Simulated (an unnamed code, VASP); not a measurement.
## One calculation of Hf5Ta, two programs

Contents of INCAR:

```
SYSTEM = Hf5Ta
  ALGO = Normal
  DIPOL = 0.5 0.5 0.500
  EDIFF = 1E-6
  ENCUT = 520
  GGA = CA
  IDIPOL = 3
  ISIF = 2
  ISMEAR = -1
  LASPH = .TRUE.
  LCHARG = .FALSE.
  LDIPOL = .TRUE.
  LREAL = .FALSE.
  LWAVE = .FALSE.
  NBANDS = 40
  NELM = 100
  PREC = Accurate
  SIGMA = 0.05
```

Contents of KPOINTS:

```
k-points
0
G
  12 8 1
  0 0 0
```

The input POSCAR:

```
Hf5Ta
1.0
    3.1189746401      0.0000000000      0.0000000000
    0.0000000000      4.9420572749      0.0000000000
    0.0000000000      0.0000000000     22.3026000000
Hf Ta
5 1
Direct
    0.7500000000      0.7500000000      0.3631568204
    0.2500000000      0.2500000000      0.4027226110
    0.7500000000      0.2500000000      0.5226598223
    0.7500000000      0.7500000000      0.5972774648
    0.2500000000      0.2500000000      0.6368431251
    0.2500000000      0.7500000000      0.4773401564
```

Input for the unnamed code:

```yaml
crystal:
  lattice:
    - [3.1189746401, 0.0, 0.0]
    - [0.0, 4.9420572749, 0.0]
    - [0.0, 0.0, 22.3026]
  atoms:
    - { symbol: Hf, position: [0.75, 0.75, 0.3631568204] }
    - { symbol: Hf, position: [0.25, 0.25, 0.402722611] }
    - { symbol: Ta, position: [0.25, 0.75, 0.4773401564] }
    - { symbol: Hf, position: [0.75, 0.25, 0.5226598223] }
    - { symbol: Hf, position: [0.75, 0.75, 0.5972774648] }
    - { symbol: Hf, position: [0.25, 0.25, 0.6368431251] }
kpoints:
  mp_grid: { grid: [12, 8, 1] }
scf:
  occupations: { method: fermi_dirac, width: 0.05 }
hamiltonian:
  xc: lda
  pseudopotentials: { kind: paw }
output:
  forces: true
  stress: true
  eigenvalues: true
efield:
  axis: 3
  amplitude: 0
  dipole_correction: true
```

Alike in both runs: task single point; functional LDA; k mesh 12 × 8 × 1; occupations fermi-dirac, width 0.05 eV; no spin polarisation.

|  | VASP | unnamed code |
| --- | --- | --- |
| version | VASP 6.6.1 | unnamed code |
| potentials or method | VASP PAW LDA potentials, release 64 (Hf_pv, Ta_pv) | PAW with the unnamed code's default frozen-core files, scalar-relativistic |
| plane-wave cutoff (eV) | 520 | 420 |
| valence electrons in the cell | 61 | 143 |

```tsv
	VASP	unnamed code	unnamed code less VASP
rms of the force components (eV/Å)	0.253	0.253	-0.0002
```

LDA's correlation is that of Perdew and Zunger in VASP and of Perdew and Wang (1992) in the unnamed code. VASP's potentials hold 61 valence electrons a cell and the unnamed code's 143, so a difference there can come from the potentials and not from the codes.

Spin-orbit coupling is off throughout.

How long it took:

- unnamed code: 23 s of wall time on 2 threads of an Intel Xeon 6975P-C (Granite Rapids), started by `dft run input.yaml --threads 2 --pin off --max-ram 4096MiB --backend cpu --events-out ev --progress --plain --runs-dir out`.

Each time is that of a single run on a shared host, so it is rough. A time includes anything else that the run computed. The unnamed code was a development build. These times show the scale of the cost.
